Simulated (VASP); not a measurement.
# Zn16S15 (a cell with a defect) in VASP: a series of runs, part 2 of 2

VASP 6.6.1. The steps go on from the part before.

## 3. Single point, PBE

INCAR reads:

```
SYSTEM = Zn16S15
PREC = Accurate
ENCUT = 400
EDIFF = 1E-6
ISMEAR = -1
SIGMA = 0.01
LREAL = Auto
LASPH = .True.
NELM = 120
ALGO = Normal
ISIF = 2
LWAVE = .False.
LCHARG = .False.
GGA = PE
NELECT = 280.0
NBANDS = 162
GGA_COMPAT = .False.
```

KPOINTS reads:

```
Automatic mesh
0
Gamma
  1 1 1
  0 0 0
```

POSCAR reads:

```
Zn16S15
1.0
   -5.4436607500      5.4436607500     -5.4436607500
    5.4436607500      5.4436607500      5.4436607500
    5.4436607500     -5.4436607500     -5.4436607500
Zn S
16 15
Direct
   -0.0186119240     -0.0067998359     -0.0080028867
   -0.0219251356      0.2367050518      0.7389277519
   -0.0002166740      0.4853983599      0.4948193180
    0.0025200872      0.7451563729      0.2377460792
    0.2868783658     -0.0043165805      0.7455109138
    0.2462158392      0.2501961571      0.4963170234
    0.1953429960      0.4360264368      0.1859335191
    0.2443639604      0.7440736457      0.0020660729
    0.5130417982      0.0575173609      0.5138043365
    0.4947950697      0.2339994277      0.2424464089
    0.4930994276      0.4904190622     -0.0154875559
    0.5052486968      0.7618139136      0.8113170903
    0.7544402909     -0.0018196395      0.2638530515
    0.7471073579      0.2609579408      0.0084769243
    0.7538548393      0.5191029768      0.7481359855
    0.7865546177      0.7322643131      0.4791545836
   -0.1294981507     -0.0335119157      0.7159932771
    0.0022854106      0.2445961571      0.5046590201
    0.0082535452      0.5034166576      0.2541908953
    0.0025910873      0.7568405140     -0.0031668028
    0.2481632420     -0.0023768013      0.4950624449
    0.2448800653      0.2361796701      0.2410940101
    0.2415504126      0.4872073448     -0.0168849611
    0.2418950336      0.7445148929      0.7486967295
    0.4985924224     -0.0119354425      0.2537016106
    0.4906948876      0.2463800669     -0.0027071856
    0.4972519641      0.5042884056      0.7399493071
    0.7488540685      0.0157769751      0.0217880954
    0.7515133084      0.2775014957      0.7662197722
    0.7475261937      0.4848352278      0.4869025866
    0.7481343322      0.7371200529      0.2314135759
```

Potentials or basis: VASP PAW PBE potentials, release 64 (Zn, S).

Command:

```bash
> cat potpaw_PBE.64/Zn/POTCAR potpaw_PBE.64/S/POTCAR > POTCAR
> mpirun -np 1 vasp_gam > vasp.out
```

OUTCAR:

```text
SYSTEM = Zn16S15
   PREC = Accurate
   ENCUT = 400
   EDIFF = 1E-6
   ISMEAR = -1
   LREAL = Auto
   LASPH = .True.
   NELM = 120
   ISIF = 2
   GGA = PE
   NELECT = 280.0

 ion  position               nearest neighbor table
   1  0.981  0.993  0.992-  20 2.32  17 2.35  28 2.37  22 2.38
   2  0.978  0.237  0.739-  17 2.31  18 2.32  29 2.37  23 2.39
   3  1.000  0.485  0.495-  18 2.31  30 2.35  19 2.36  24 2.38
   4  0.003  0.745  0.238-  20 2.31  19 2.35  31 2.35  21 2.38
   5  0.287  0.996  0.746-  26 2.26  21 2.27  24 2.27
   6  0.246  0.250  0.496-  18 2.31  27 2.35  22 2.36  21 2.38
   7  0.195  0.436  0.186-  23 2.26  22 2.26  19 2.27
[... 411 lines left out ...]
  Total       -4.8498909     -8.9912225     -9.5050898     -0.8879936      0.5552851      0.6564090
  in kB      -12.0422990    -22.3252423    -23.6011769     -2.2048916      1.3787751      1.6298663
  external PRESSURE =     -19.3229060 kB  Pullay stress =       0.0000000 kB

 VOLUME and BASIS-vectors are now :
 -----------------------------------------------------------------------------
  energy-cutoff  :      400.00
  volume of cell :      645.26
      direct lattice vectors                 reciprocal lattice vectors
    -5.443660750  5.443660750 -5.443660750     0.000000000  0.091849956 -0.091849956
     5.443660750  5.443660750  5.443660750     0.091849956  0.091849956  0.000000000
     5.443660750 -5.443660750 -5.443660750     0.091849956  0.000000000 -0.091849956

 POSITION                                       TOTAL-FORCE (eV/Angst)
 -----------------------------------------------------------------------------------
      5.46440      5.34889     -5.33579        -0.107495      0.063174      0.096270
     -0.01329      2.59038     -8.05824        -0.017217      0.035564     -0.044591
     -0.10651      5.39120     -5.49377         0.002944     -0.002813      0.017950
      5.33687      2.77589      2.74845        -0.000249     -0.019893      0.019792
      7.91680      2.92352     -0.19981         0.049690     -0.045549      0.035051
      2.72345      0.00052     -2.68011         0.007083      0.004473      0.035732
[... 23 lines left out ...]
      1.22053      4.05803     -4.08053        -0.002592     -0.024499      0.000955
      1.19978      6.82548     -1.31970         0.020843     -0.018616      0.006431
 -----------------------------------------------------------------------------------
    total drift:                               -0.001827     -0.001854     -0.002030

  FREE ENERGIE OF THE ION-ELECTRON SYSTEM (eV)
  ---------------------------------------------------
  free  energy   TOTEN  =      -106.1664527198 eV

  energy  without entropy=     -106.1664527198  energy(sigma->0) =     -106.16645272
```

OSZICAR:

```text
N       E                     dE             d eps       ncg     rms          rms(c)
DAV:   1     0.344509080256E+04    0.34451E+04   -0.11276E+05   324   0.200E+03
DAV:   2     0.674968692655E+03   -0.27701E+04   -0.27046E+04   324   0.557E+02
DAV:   3    -0.284247917596E+02   -0.70339E+03   -0.66508E+03   356   0.218E+02
DAV:   4    -0.110747556441E+03   -0.82323E+02   -0.81707E+02   376   0.755E+01
DAV:   5    -0.113166025309E+03   -0.24185E+01   -0.24074E+01   352   0.132E+01    0.271E+01
DAV:   6    -0.105938629281E+03    0.72274E+01   -0.14222E+01   424   0.477E+01    0.204E+01
DAV:   7    -0.106674483108E+03   -0.73585E+00   -0.29190E+01   384   0.128E+01    0.918E+00
DAV:   8    -0.106156693296E+03    0.51779E+00   -0.31708E+00   408   0.159E+01    0.421E+00
DAV:   9    -0.106163023145E+03   -0.63298E-02   -0.77270E-01   408   0.646E+00    0.123E+00
DAV:  10    -0.106162617366E+03    0.40578E-03   -0.79559E-02   376   0.365E+00    0.719E-01
DAV:  11    -0.106164382145E+03   -0.17648E-02   -0.16618E-02   376   0.875E-01    0.469E-01
DAV:  12    -0.106167192730E+03   -0.28106E-02   -0.12856E-02   408   0.721E-01    0.156E-01
DAV:  13    -0.106166325387E+03    0.86734E-03   -0.51289E-03   432   0.578E-01    0.635E-02
DAV:  14    -0.106166403567E+03   -0.78180E-04   -0.10312E-03   384   0.200E-01    0.463E-02
DAV:  15    -0.106166440500E+03   -0.36933E-04   -0.15841E-04   344   0.819E-02    0.386E-02
DAV:  16    -0.106166447823E+03   -0.73232E-05   -0.31215E-05   368   0.340E-02    0.166E-02
DAV:  17    -0.106166451983E+03   -0.41594E-05   -0.21646E-05   368   0.411E-02    0.106E-02
DAV:  18    -0.106166452720E+03   -0.73702E-06   -0.42816E-06   312   0.241E-02
   1 F= -.10616645E+03 E0= -.10616645E+03  d E =-.226017E-11
```

stdout:

```text
POSCAR found type information on POSCAR ZnS
 POSCAR found :  2 types and      31 ions
 scaLAPACK will be used
 LDA part: xc-table for (Slater+PW92), standard interpolation
 POSCAR, INCAR and KPOINTS ok, starting setup
 FFT: planning ... GRIDC
 FFT: planning ... GRID_SOFT
 FFT: planning ... GRID
 WAVECAR not read
 entering main loop
 the old and the new charge density differ
 old charge density:   282.00000 new  280.00000
    0.271E+01
```

It took 3.1 min on 1 thread of Intel Xeon 8481C, shared host; peak memory 0.55 GiB.

Results:

| Property | Result |
| --- | --- |
| Free energy | -106.1665 eV |
| Largest force | 0.332 eV/Å |

Forces in eV/Å, atoms in the order of the input:
```
Zn  -0.107  0.063  0.096
Zn  -0.017  0.036 -0.045
Zn   0.003 -0.003  0.018
Zn   0.000 -0.020  0.020
Zn   0.050 -0.046  0.035
Zn   0.007  0.004  0.036
Zn  -0.006 -0.010 -0.003
Zn   0.010 -0.015  0.008
Zn   0.104  0.018  0.144
Zn   0.004  0.003  0.020
Zn   0.004 -0.001 -0.009
Zn   0.019 -0.034 -0.001
Zn   0.003  0.008  0.000
Zn  -0.025 -0.028 -0.003
Zn  -0.005 -0.014 -0.019
Zn  -0.005  0.047 -0.082
S   -0.029  0.156 -0.291
S    0.010  0.011  0.016
S    0.001 -0.003  0.008
S    0.003 -0.018 -0.004
S    0.042 -0.044  0.043
S   -0.027 -0.025  0.015
S    0.012  0.021 -0.009
S    0.009 -0.018  0.015
S   -0.006 -0.003  0.006
S    0.003  0.000  0.005
S   -0.015 -0.003 -0.002
S   -0.011 -0.012  0.001
S   -0.049 -0.029 -0.027
S   -0.003 -0.024  0.001
S    0.021 -0.019  0.006
```

Caveat: the k points lie up to 0.82 Å⁻¹ apart, too coarse for converged energies, forces and pressures; the cell carries a net charge on a neutralising background, which shifts energy and pressure; the cell is charged against a uniform background, so pressure and absolute levels hang on convention.

## 4. Single point, PBE

Changes to INCAR since step 3:

```diff
@@ -12,5 +12,6 @@
 LWAVE = .False.
-LCHARG = .False.
+LCHARG = .True.
 GGA = PE
-NELECT = 280.0
+LELF = .True.
+LVHAR = .True.
 NBANDS = 162
```

KPOINTS is that of step 3.

POSCAR reads:

```
Zn16S15
1.0
   -5.4436607500      5.4436607500     -5.4436607500
    5.4436607500      5.4436607500      5.4436607500
    5.4436607500     -5.4436607500     -5.4436607500
Zn S
16 15
Direct
   -0.0133536977      0.0036483721     -0.0058639767
   -0.0126365332      0.2456398481      0.7543914268
    0.0107142974      0.4956784825      0.5038920730
    0.0105732158      0.7536407371      0.2455256787
    0.2398221638     -0.0014966950      0.7488440568
    0.2543790041      0.2488079368      0.4973272811
    0.2730024093      0.5220741392      0.2725970754
    0.2546251619      0.7474459168     -0.0011187325
    0.5065498433     -0.0207131754      0.5212338039
    0.4914229822      0.2308913170      0.2453674212
    0.4915872099      0.4953237580     -0.0191065360
    0.5067881021      0.7709248781      0.7276700702
    0.7508158917      0.0026947859      0.2609928438
    0.7522148584      0.2616117288      0.0122041036
    0.7507702422      0.5107929439      0.7529706916
    0.7487485329      0.7112196512      0.4615584283
   -0.1051898761     -0.0354349782      0.7145908202
    0.0065956535      0.2475044941      0.5102878610
    0.0123780675      0.5085856976      0.2586560891
    0.0066897997      0.7600282586     -0.0025289967
    0.2521348341     -0.0002713248      0.5056618379
    0.2491679887      0.2519370811      0.2462844511
    0.2496133691      0.4966196690      0.0026205711
    0.2524937837      0.7554846249      0.7497813856
    0.4984811002     -0.0121162032      0.2645209843
    0.4885352196      0.2477998836     -0.0021161311
    0.4982981351      0.5142326329      0.7376839198
    0.7435083092      0.0090026734      0.0099959389
    0.7438608293      0.2600569846      0.7596999868
    0.7481387410      0.4815143008      0.4908246716
    0.7481493038      0.7405848169      0.2318141335
```

Potentials or basis: VASP PAW PBE potentials, release 64 (Zn, S).

Command:

```bash
> cat potpaw_PBE.64/Zn/POTCAR potpaw_PBE.64/S/POTCAR > POTCAR
> mpirun -np 1 vasp_gam > vasp.out
```

OUTCAR:

```text
SYSTEM = Zn16S15
   PREC = Accurate
   ENCUT = 400
   EDIFF = 1E-6
   ISMEAR = -1
   LREAL = Auto
   LASPH = .True.
   NELM = 120
   ISIF = 2
   GGA = PE

 ion  position               nearest neighbor table
   1  0.987  0.004  0.994-  17 2.33  28 2.36  20 2.38  22 2.40
   2  0.987  0.246  0.754-  17 2.35  29 2.36  18 2.37  23 2.40
   3  0.011  0.496  0.504-  18 2.35  24 2.35  19 2.36  30 2.39
   4  0.011  0.754  0.246-  20 2.35  21 2.35  19 2.36  31 2.39
   5  0.240  0.999  0.749-  24 2.34  21 2.34  26 2.35
   6  0.254  0.249  0.497-  22 2.36  27 2.37  21 2.37  18 2.38
[... 413 lines left out ...]
  Total       -0.9947852     -4.6609617     -4.6431921     -1.1030514     -0.2578952      1.1246027
  in kB       -2.4700558    -11.5731869    -11.5290649     -2.7388812     -0.6403548      2.7923930
  external PRESSURE =      -8.5241025 kB  Pullay stress =       0.0000000 kB

 VOLUME and BASIS-vectors are now :
 -----------------------------------------------------------------------------
  energy-cutoff  :      400.00
  volume of cell :      645.26
      direct lattice vectors                 reciprocal lattice vectors
    -5.443660750  5.443660750 -5.443660750     0.000000000  0.091849956 -0.091849956
     5.443660750  5.443660750  5.443660750     0.091849956  0.091849956  0.000000000
     5.443660750 -5.443660750 -5.443660750     0.091849956  0.000000000 -0.091849956

 POSITION                                       TOTAL-FORCE (eV/Angst)
 -----------------------------------------------------------------------------------
      0.06063     -0.02091    -10.76285         0.062578     -0.107775     -0.161202
      0.06896      2.60540     -8.14434         0.031483      0.115074      0.090104
      5.38300      0.01361     -0.10304         0.044769     -0.001252      0.065580
      5.38157      2.82356      2.70845         0.047010     -0.063037      0.000500
      8.20646      2.66457      0.05355         0.049548     -0.090206      0.092299
      2.67695      0.03190     -2.73761         0.027605      0.000581      0.001010
[... 23 lines left out ...]
      1.22047      4.02193     -4.12330         0.032363     -0.042855      0.041071
      1.22074      6.84225     -1.30310         0.033508     -0.039474      0.043160
 -----------------------------------------------------------------------------------
    total drift:                                0.006095     -0.006473      0.002479

  FREE ENERGIE OF THE ION-ELECTRON SYSTEM (eV)
  ---------------------------------------------------
  free  energy   TOTEN  =      -100.6582099321 eV

  energy  without entropy=     -100.6582099321  energy(sigma->0) =     -100.65820993
```

stdout:

```text
POSCAR found type information on POSCAR ZnS
 POSCAR found :  2 types and      31 ions
 scaLAPACK will be used
 LDA part: xc-table for (Slater+PW92), standard interpolation
 POSCAR, INCAR and KPOINTS ok, starting setup
 FFT: planning ... GRIDC
 FFT: planning ... GRID_SOFT
 FFT: planning ... GRID
 WAVECAR not read
 entering main loop
```

Wall time 2.4 min (1 thread of Intel Xeon 8481C, shared host); peak memory 0.53 GiB.

What came out:

```
Free energy            : -100.6582 eV
Pressure               : -0.9 GPa
Largest force          : 1.172 eV/Å
Band gap on the k mesh : 2.44 eV
```

Forces in eV/Å, atoms in the order of the input:
```
Zn   0.063 -0.108 -0.161
Zn   0.031  0.115  0.090
Zn   0.045 -0.001  0.066
Zn   0.047 -0.063  0.001
Zn   0.050 -0.090  0.092
Zn   0.028  0.001  0.001
Zn   0.107  0.081 -0.077
Zn   0.027 -0.004 -0.004
Zn  -0.082 -0.225 -0.012
Zn   0.002 -0.004  0.018
Zn   0.003 -0.020  0.008
Zn  -0.073  0.001  0.225
Zn  -0.041  0.014  0.068
Zn  -0.041 -0.024  0.028
Zn  -0.041 -0.068 -0.013
Zn   0.132 -0.018  0.020
S   -0.260  0.830 -0.784
S   -0.015  0.041  0.084
S   -0.033 -0.021  0.013
S   -0.006 -0.078 -0.033
S    0.029 -0.023  0.054
S    0.016 -0.013  0.027
S    0.018 -0.021  0.006
S    0.031 -0.051  0.022
S    0.013 -0.026  0.000
S    0.001 -0.019  0.017
S    0.017  0.005  0.022
S   -0.073 -0.046  0.084
S   -0.062 -0.083  0.053
S    0.032 -0.043  0.041
S    0.034 -0.039  0.043
```

Stress tensor (GPa, compression positive):
```
-0.25 -0.27  0.28
-0.27 -1.16 -0.06
 0.28 -0.06 -1.15
```

Levels at points of the mesh, in eV from the valence-band top:
```
           k point  band 138  band 139  band 140  band 141  band 142  band 143  band 144  band 145
(0.00, 0.00, 0.00)     -0.34     -0.31     -0.16      0.00      2.44      2.66      3.13      3.22
```

Caveat: the k points lie up to 0.82 Å⁻¹ apart.
